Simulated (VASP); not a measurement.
# Al15InN15 (a cell with a defect) in VASP: notebook

The runs below take Al15InN15 (a cell with a defect) through single point, with PBE.

Everything below comes from runs of VASP 6.6.1. Logs are shortened: lines on timing, memory, paths and dates and some standing lists are left out, and cuts for length are marked.

## Step 1: The cell of the first run

The cell holds a defect, 31 atoms: a = 6.260 Å, b = 6.260 Å, c = 10.035 Å, α = 90.00°, β = 90.00°, γ = 120.00°.

## Step 2: Single point, PBE, collinear spin

Input file INCAR:

```
SYSTEM = Al15InN15
PREC = Accurate ; ENCUT = 520
EDIFF = 1E-6 ; ISMEAR = -1
SIGMA = 0.01 ; LREAL = Auto
LASPH = .TRUE. ; NELM = 200
ALGO = Normal ; ISIF = 2
LWAVE = .FALSE. ; LCHARG = .FALSE.
ISPIN = 2 ; MAGMOM = 0.01 0 0 0 0 0.01 0 0 0 0.01 0 0 0 0 0 0.01 0.04 0.01 0.25 0 0.01 0.02 0.06 0 0.02 0.02 0 0.01 0 0 0.01
LORBIT = 11 ; NUPDOWN = 1.0
GGA = PE ; NBANDS = 92
GGA_COMPAT = .FALSE.
```

Input file KPOINTS:

```
regular mesh
0
G
  1 1 1
  0 0 0
```

Input file POSCAR:

```
Al15InN15
1.0
    6.2595139100      0.0000000600      0.0000000000
   -3.1297570100      5.4208980300      0.0000000000
    0.0000000000      0.0000000000     10.0348065900
Al In N
15 1 15
Direct
    0.3324857441      0.1797810943      0.2265926084
    0.3371098592      0.1409438022      0.7477120693
    0.1674026064      0.3374201064      0.9937043540
    0.3382275471      0.6987871675      0.2363020133
    0.1455717510      0.8343303944      0.5226289070
    0.3406867363      0.6475439973      0.7668902167
    0.1607202647      0.8321156320      0.9907381782
    0.8254685336      0.1771532955      0.2386380822
    0.6669299333      0.3420700684      0.5008628672
    0.8469541354      0.1641495458      0.7512915104
    0.6653585597      0.3352289510      0.9932371801
    0.8316208803      0.6750324263      0.2471366018
    0.6791771564      0.8603613153      0.4975276758
    0.8265274307      0.6548121604      0.7539482632
    0.6720884032      0.8380253483      1.0024089562
    0.2056374822      0.3634814706      0.4524063278
    0.1643299971      0.3526653664      0.1880080082
    0.3317270230      0.1660984905      0.9397419786
    0.1776814049      0.1243780985      0.5922853566
    0.3543873569      0.7488340412      0.4292538138
    0.1588410088      0.8480270179      0.1814806278
    0.3416256113      0.6726625292      0.9565390139
    0.1554567847      0.7794435474      0.7179650086
    0.8133816351      0.1786006573      0.4247746045
    0.6637299489      0.3440129200      0.1820397816
    0.8343641627      0.1683872201      0.9437354786
    0.6749838325      0.3278180017      0.6930241194
    0.8247632651      0.6689740206      0.4410873254
    0.6718536567      0.8448618539      0.1911749851
    0.8249971780      0.6651657955      0.9421390353
    0.6647084796      0.8265475453      0.6936604047
```

Potentials or basis: VASP PAW PBE potentials, release 64 (Al, In_d, N).

Command:

```bash
cat potpaw_PBE.64/Al/POTCAR potpaw_PBE.64/In_d/POTCAR potpaw_PBE.64/N/POTCAR > POTCAR
mpirun -np 1 vasp_gam > vasp.out
```

OUTCAR:

```text
SYSTEM = Al15InN15
   PREC = Accurate
   ENCUT = 520
   EDIFF = 1E-6
   ISMEAR = -1
   LREAL = Auto
   LASPH = .TRUE.
   NELM = 200
   ISIF = 2
   ISPIN = 2
   LORBIT = 11
   NUPDOWN = 1.0
   GGA = PE

 ion  position               nearest neighbor table
   1  0.332  0.180  0.227-  25 1.85  21 1.86  17 1.89  16 2.83   3 2.92  11 2.96   7 3.03   4 3.03
                             8 3.10  12 3.12  12 3.15   8 3.17   4 3.23   9 3.30
   2  0.337  0.141  0.748-  19 1.83  27 1.92  18 1.94  23 1.98   5 2.81   7 2.96  11 3.05   9 3.06
                             6 3.11  10 3.12  14 3.12  14 3.14  10 3.14   6 3.17   3 3.17  16 3.54
   3  0.167  0.337  0.994-  22 1.86  26 1.87  18 1.90  17 1.95   6 2.83   1 2.92  10 2.99   8 3.08
                            15 3.11   7 3.12  11 3.12   4 3.13  11 3.14   7 3.14  15 3.15   2 3.17
   4  0.338  0.699  0.236-  21 1.87  29 1.87  17 1.94  20 1.96  16 2.84  15 2.97   7 2.99   8 3.02
                             1 3.03  12 3.10   3 3.13  12 3.17  13 3.21   1 3.23   8 3.24
   5  0.146  0.834  0.523-  19 1.86  20 1.89  28 1.92  23 2.00   2 2.81  14 2.90  13 3.01   9 3.05
                             6 3.21  16 3.22   9 3.23  16 3.23  12 3.25  13 3.27
   6  0.341  0.648  0.767-  23 1.80  31 1.91  22 1.91   3 2.83  15 2.97   7 2.99  14 3.02  10 3.06
                             2 3.11   2 3.17  10 3.21   5 3.21  14 3.24  13 3.28  16 3.51
   7  0.161  0.832  0.991-  22 1.88  18 1.88  30 1.88  21 1.92   2 2.96   4 2.99  14 2.99   6 2.99
                             1 3.03  15 3.08  11 3.11   3 3.12  12 3.13   3 3.14  11 3.15  15 3.18
   8  0.825  0.177  0.239-  29 1.86  24 1.87  25 1.87  17 1.91  16 2.97  15 3.00  11 3.01   4 3.02
                             3 3.08   1 3.10  12 3.10  13 3.12   9 3.16  12 3.16   1 3.17   4 3.24
   9  0.667  0.342  0.501-  24 1.85  28 1.87  27 1.93  16 3.00   5 3.05  14 3.05  13 3.05   2 3.06
                            12 3.12   8 3.16  10 3.17  13 3.21   5 3.23   1 3.30  16 3.34
  10  0.847  0.164  0.751-  27 1.91  31 1.92  26 1.93   3 2.99  13 3.03   6 3.06  15 3.08  11 3.09
                             2 3.12  14 3.13  14 3.14   2 3.14   9 3.17   6 3.21  16 3.58
  11  0.665  0.335  0.993-  30 1.86  18 1.89  26 1.89  25 1.90   1 2.96  14 2.96   8 3.01   2 3.05
                            10 3.09   7 3.11   3 3.12  15 3.13  15 3.13   3 3.14  12 3.14   7 3.15
  12  0.832  0.675  0.247-  29 1.87  21 1.89  25 1.91  28 1.95  15 3.01   8 3.10   4 3.10  13 3.11
                             1 3.12   9 3.12   7 3.13  11 3.14   1 3.15   8 3.16   4 3.17   5 3.25
  13  0.679  0.860  0.498-  24 1.88  20 1.92  28 1.92  31 1.98   5 3.01  10 3.03   9 3.05  16 3.07
                            12 3.11   8 3.12   9 3.21   4 3.21  14 3.21  16 3.26   5 3.27   6 3.28
  14  0.827  0.655  0.754-  23 1.84  27 1.88  30 1.89  31 1.91   5 2.90  11 2.96   7 2.99   6 3.02
                             9 3.05  15 3.09   2 3.12  10 3.13  10 3.14   2 3.14  13 3.21   6 3.24
  15  0.672  0.838  0.002-  22 1.85  30 1.87  26 1.89  29 1.89   4 2.97   6 2.97   8 3.00  12 3.01
                            10 3.08   7 3.08  14 3.09   3 3.11  11 3.13  11 3.13   3 3.15   7 3.18
  16  0.206  0.363  0.452-  19 1.99  20 2.12  24 2.15  17 2.66   1 2.83   4 2.84   8 2.97   9 3.00
                            13 3.07   5 3.22   5 3.23  13 3.26   9 3.34   6 3.51   2 3.54  10 3.58
  17  0.164  0.353  0.188-   1 1.89   8 1.91   4 1.94   3 1.95  16 2.66
  18  0.332  0.166  0.940-   7 1.88  11 1.89   3 1.90   2 1.94
  19  0.178  0.124  0.592-   2 1.83   5 1.86  16 1.99
  20  0.354  0.749  0.429-   5 1.89  13 1.92   4 1.96  16 2.12
  21  0.159  0.848  0.181-   1 1.86   4 1.87  12 1.89   7 1.92
[... 332 lines left out ...]
 Fermi energy:         7.5532118983

 spin component 2

 k-point     1 :       0.0000    0.0000    0.0000
  band No.  band energies     occupation
      1      -8.9157      1.00000
      2      -8.1166      1.00000
      3      -7.9990      1.00000
      4      -7.5991      1.00000
      5      -7.2577      1.00000
      6      -7.0169      1.00000
[... 70 lines left out ...]
     77      11.8471      0.00000
     78      12.0171      0.00000
 [bands above 78 left out]

------------------------ aborting loop because EDIFF is reached ----------------------------------------

  FORCE on cell =-STRESS in cart. coord.  units (eV):
  Direction    XX          YY          ZZ          XY          YZ          ZX
  --------------------------------------------------------------------------------------
  -------------------------------------------------------------------------------------
  Total       16.4803129     23.3328847      7.0782255      0.6757755     -7.9664393      5.7766991
  in kB       77.5452461    109.7888313     33.3053591      3.1797440    -37.4846947     27.1812529
  external PRESSURE =      73.5464788 kB  Pullay stress =       0.0000000 kB

 VOLUME and BASIS-vectors are now :
 -----------------------------------------------------------------------------
  energy-cutoff  :      520.00
  volume of cell :      340.50
      direct lattice vectors                 reciprocal lattice vectors
     6.259513910  0.000000060  0.000000000     0.159756813  0.092235641  0.000000000
    -3.129757010  5.420898030  0.000000000    -0.000000002  0.184471279  0.000000000
     0.000000000  0.000000000 10.034806590     0.000000000  0.000000000  0.099653141

 POSITION                                       TOTAL-FORCE (eV/Angst)
 -----------------------------------------------------------------------------------
      1.51853      0.97457      2.27381        -0.009120     -0.002932     -0.004139
      1.66902      0.76404      7.50315         0.003268     -0.000213     -0.004638
     -0.00818      1.82912      9.97163         0.003552      0.006482     -0.000915
     -0.06989      3.78805      2.37125         0.001918     -0.013468      0.001046
     -1.70004      4.52282      5.24448         0.030876     -0.018955     -0.004035
      0.10588      3.51027      7.69560         0.010244     -0.012707      0.004329
[... 23 lines left out ...]
      3.08227      3.60580      9.45418         0.009236      0.000248     -0.000011
      1.57386      4.48063      6.96075         0.025624     -0.011004      0.012833
 -----------------------------------------------------------------------------------
    total drift:                               -0.006171      0.004214     -0.001797

  FREE ENERGIE OF THE ION-ELECTRON SYSTEM (eV)
  ---------------------------------------------------
  free  energy   TOTEN  =      -210.4330826557 eV

  energy  without entropy=     -210.4330826557  energy(sigma->0) =     -210.43308266

 total charge

# of ion       s       p       d       tot
------------------------------------------
    1        0.350   0.436   0.000   0.786
    2        0.360   0.426   0.000   0.786
    3        0.339   0.450   0.000   0.789
    4        0.337   0.438   0.000   0.775
    5        0.365   0.425   0.000   0.790
    6        0.396   0.433   0.000   0.830
[... 23 lines left out ...]
   30        1.200   2.711   0.000   3.911
   31        1.219   2.607   0.000   3.826
--------------------------------------------------
tot         24.392  47.131  10.007  81.530

 magnetization (x)

# of ion       s       p       d       tot
------------------------------------------
    1        0.008   0.019   0.000   0.028
    2       -0.002  -0.001   0.000  -0.003
    3        0.000   0.005   0.000   0.005
    4        0.000   0.000   0.000   0.000
    5       -0.001   0.002   0.000   0.001
    6        0.004   0.026   0.000   0.030
[... 23 lines left out ...]
   30        0.000   0.004   0.000   0.004
   31       -0.001   0.009   0.000   0.008
--------------------------------------------------
tot          0.035   0.475   0.009   0.518
```

OSZICAR:

```text
N       E                     dE             d eps       ncg     rms          rms(c)
DAV:   1     0.131126820867E+04    0.13113E+04   -0.65118E+04   368   0.148E+03
DAV:   2    -0.492331134347E+02   -0.13605E+04   -0.12477E+04   432   0.371E+02
DAV:   3    -0.239892722683E+03   -0.19066E+03   -0.18389E+03   404   0.148E+02
DAV:   4    -0.251538586006E+03   -0.11646E+02   -0.11481E+02   504   0.401E+01
DAV:   5    -0.251838801559E+03   -0.30022E+00   -0.29897E+00   448   0.633E+00    0.360E+01
DAV:   6    -0.210235713598E+03    0.41603E+02   -0.15871E+02   552   0.457E+01    0.191E+01
DAV:   7    -0.210566485672E+03   -0.33077E+00   -0.95460E+00   456   0.100E+01    0.874E+00
DAV:   8    -0.210463634739E+03    0.10285E+00   -0.67570E-01   500   0.317E+00    0.560E+00
DAV:   9    -0.210430892005E+03    0.32743E-01   -0.19233E-01   488   0.235E+00    0.179E+00
DAV:  10    -0.210431328086E+03   -0.43608E-03   -0.40008E-02   460   0.100E+00    0.596E-01
DAV:  11    -0.210431256013E+03    0.72073E-04   -0.22022E-02   464   0.512E-01    0.429E-01
DAV:  12    -0.210432336218E+03   -0.10802E-02   -0.38381E-03   400   0.247E-01    0.268E-01
DAV:  13    -0.210433044839E+03   -0.70862E-03   -0.83583E-04   400   0.115E-01    0.684E-02
DAV:  14    -0.210433076539E+03   -0.31700E-04   -0.11883E-04   484   0.474E-02    0.289E-02
DAV:  15    -0.210433080440E+03   -0.39009E-05   -0.33444E-05   440   0.211E-02    0.150E-02
DAV:  16    -0.210433081854E+03   -0.14141E-05   -0.51545E-06   404   0.980E-03    0.971E-03
DAV:  17    -0.210433082656E+03   -0.80183E-06   -0.19458E-06   304   0.577E-03
   1 F= -.21043308E+03 E0= -.21043308E+03  d E =-.916671E-13  mag=     1.0000
```

stdout:

```text
POSCAR found type information on POSCAR AlInN
 POSCAR found :  3 types and      31 ions
 scaLAPACK will be used
 LDA part: xc-table for (Slater+PW92), standard interpolation
 POSCAR, INCAR and KPOINTS ok, starting setup
 FFT: planning ... GRIDC
 FFT: planning ... GRID_SOFT
 FFT: planning ... GRID
 WAVECAR not read
 entering main loop
```

Wall time 4 min (1 thread of Intel Xeon (Emerald Rapids), shared host); peak memory 0.55 GiB.

What came out:

| Property | Result |
| --- | --- |
| Free energy | -210.4331 eV |
| Pressure | 7.4 GPa |
| Largest force | 0.056 eV/Å |
| Net moment | 1.00 μB per cell |
| Site moments | Al +0.03, -0.00, +0.01, +0.00 (each value once); In +0.04; N +0.03, +0.01, +0.22, -0.00, +0.05, +0.00, +0.02 (each value once) μB |
| Valence electrons inside the program's atomic spheres | Al 0.79, 0.78, 0.83, 0.80, 0.77, 0.76, 0.81 (each value once); In 11.70; N 3.86, 3.88, 3.80, 3.90, 3.91, 3.85, 3.84, 3.83 (each value once) |

Forces on the atoms (eV/Å):
```
Al  -0.009 -0.003 -0.004
Al   0.003  0.000 -0.005
Al   0.004  0.006 -0.001
Al   0.002 -0.013  0.001
Al   0.031 -0.019 -0.004
Al   0.010 -0.013  0.004
Al  -0.001 -0.003 -0.002
Al   0.003  0.005  0.011
Al  -0.003 -0.011  0.001
Al  -0.012 -0.009  0.014
Al  -0.005  0.002 -0.005
Al  -0.003 -0.002 -0.002
Al   0.033  0.029  0.004
Al   0.013  0.011 -0.011
Al   0.000  0.002 -0.009
In   0.027  0.004 -0.041
N    0.003  0.006 -0.001
N   -0.005 -0.010  0.013
N   -0.032  0.020  0.023
N   -0.013 -0.008  0.010
N   -0.004 -0.010  0.017
N    0.002 -0.006  0.006
N   -0.034 -0.029 -0.016
N   -0.056  0.002 -0.003
N   -0.006  0.013 -0.001
N    0.004  0.012  0.010
N    0.001  0.019  0.007
N   -0.003  0.007 -0.015
N    0.015  0.008 -0.016
N    0.009  0.000  0.000
N    0.026 -0.011  0.013
```

Stress tensor (GPa, compression positive):
```
 7.75  0.32  2.72
 0.32 10.98 -3.75
 2.72 -3.75  3.33
```

Caveat: the k points lie up to 1.16 Å⁻¹ apart, too coarse for converged energies, forces and pressures; spin-orbit coupling is left out, which moves the levels of the heavy elements; the total moment is fixed, so each spin has its own Fermi level and the state may be an excited one.

## Step 3: Single point, PBE

Input file INCAR:

```
SYSTEM = Al15InN15
ALGO = Normal ; EDIFF = 1E-6
ENCUT = 520 ; GGA = PE
GGA_COMPAT = .FALSE. ; ISIF = 2
ISMEAR = -1 ; LASPH = .TRUE.
LCHARG = .TRUE. ; LELF = .TRUE.
LREAL = Auto ; LVHAR = .TRUE.
LWAVE = .FALSE. ; NBANDS = 88
NELECT = 130.0 ; NELM = 120
PREC = Accurate ; SIGMA = 0.01
```

Input file KPOINTS:

```
k-points
0
G
  1 1 1
  0 0 0
```

Input file POSCAR:

```
Al15InN15
1.0
    6.2595139100      0.0000000600      0.0000000000
   -3.1297570100      5.4208980300      0.0000000000
    0.0000000000      0.0000000000     10.0348065900
Al In N
15 1 15
Direct
    0.3302372473      0.1622939549      0.1984332216
    0.3624224941      0.1467492976      0.7479686761
    0.1670276941      0.3290831113      1.0005186358
    0.3316354413      0.6829458809      0.2456809683
    0.1542510381      0.8478672658      0.5194891355
    0.3633495757      0.6836555415      0.7611562746
    0.1622562761      0.8210514136      0.9898699004
    0.8054190811      0.1609019293      0.2427650178
    0.6615726776      0.3584749150      0.5212888712
    0.8162274384      0.1374288811      0.7687634964
    0.6765507278      0.3397936927      0.9914101394
    0.8295407295      0.6680227022      0.2481933237
    0.6516850600      0.8458262700      0.4942503830
    0.8447243981      0.6647014811      0.7595584361
    0.6705139244      0.8226751241      1.0079490730
    0.1374303997      0.3444687543      0.4595043221
    0.1591277855      0.3298257928      0.2128624982
    0.3346705018      0.1645107462      0.9433402543
    0.3188718743      0.2075263129      0.5669416694
    0.3302832865      0.7210674244      0.4331654986
    0.1584653770      0.8304044765      0.1787371768
    0.3378088052      0.6533286478      0.9451920089
    0.1708477010      0.8061164341      0.7100325189
    0.7616872620      0.1641037978      0.4303312636
    0.6617386838      0.3402236954      0.1796740160
    0.8390340189      0.1579701269      0.9530065093
    0.7074114528      0.3375283850      0.7133451886
    0.8303216797      0.6826309829      0.4480503894
    0.6597701775      0.8306391184      0.1950234897
    0.8344913860      0.6679778756      0.9433162378
    0.6778996875      0.8297911037      0.6908783879
```

Potentials or basis: VASP PAW PBE potentials, release 64 (Al, In_d, N).

Command:

```bash
cat potpaw_PBE.64/Al/POTCAR potpaw_PBE.64/In_d/POTCAR potpaw_PBE.64/N/POTCAR > POTCAR
mpirun -np 1 vasp_gam > vasp.out
```

It took 65 s on 1 thread of Intel Xeon 8481C, shared host; peak memory 0.42 GiB.

It converged, with:

- Free energy: -234.0568 eV
- Largest force: 0.796 eV/Å

Forces in eV/Å, atoms in the order of the input:
```
Al  -0.023  0.052  0.106
Al   0.000 -0.029 -0.078
Al  -0.043  0.017  0.074
Al  -0.004  0.022 -0.012
Al   0.020  0.084  0.022
Al  -0.061  0.098  0.187
Al  -0.059  0.059  0.031
Al   0.040  0.032 -0.013
Al   0.074 -0.042 -0.083
Al  -0.036 -0.014  0.008
Al  -0.049  0.004  0.017
Al   0.004  0.024  0.029
Al   0.027 -0.001 -0.031
Al  -0.022 -0.032  0.003
Al  -0.013  0.035  0.047
In  -0.013  0.086  0.158
N   -0.014  0.061 -0.159
N   -0.056  0.039 -0.101
N    0.282 -0.572 -0.477
N    0.025  0.023 -0.013
N   -0.022  0.063  0.049
N   -0.039  0.056  0.153
N   -0.021 -0.061  0.047
N    0.121 -0.001 -0.035
N   -0.004  0.009  0.039
N   -0.052  0.010  0.016
N   -0.025  0.007 -0.075
N    0.026 -0.002  0.023
N    0.014  0.029  0.042
N   -0.039  0.006  0.024
N   -0.038 -0.061  0.002
```

Levels at points of the mesh, in eV from the Fermi level:
| k point | band 62 | band 63 | band 64 | band 65 | band 66 | band 67 | band 68 | band 69 |
| --- | --- | --- | --- | --- | --- | --- | --- | --- |
| (0.00, 0.00, 0.00) | -0.95 | -0.93 | -0.64 | -0.30 | 0.26 | 2.53 | 3.35 | 3.66 |

Caveat: the k points lie up to 1.16 Å⁻¹ apart, too coarse for converged energies, forces and pressures; the cell carries a net charge on a neutralising background, which shifts energy and pressure; the cell is charged against a uniform background, so pressure and absolute levels hang on convention; spin-orbit coupling is left out, which moves the levels of the heavy elements.
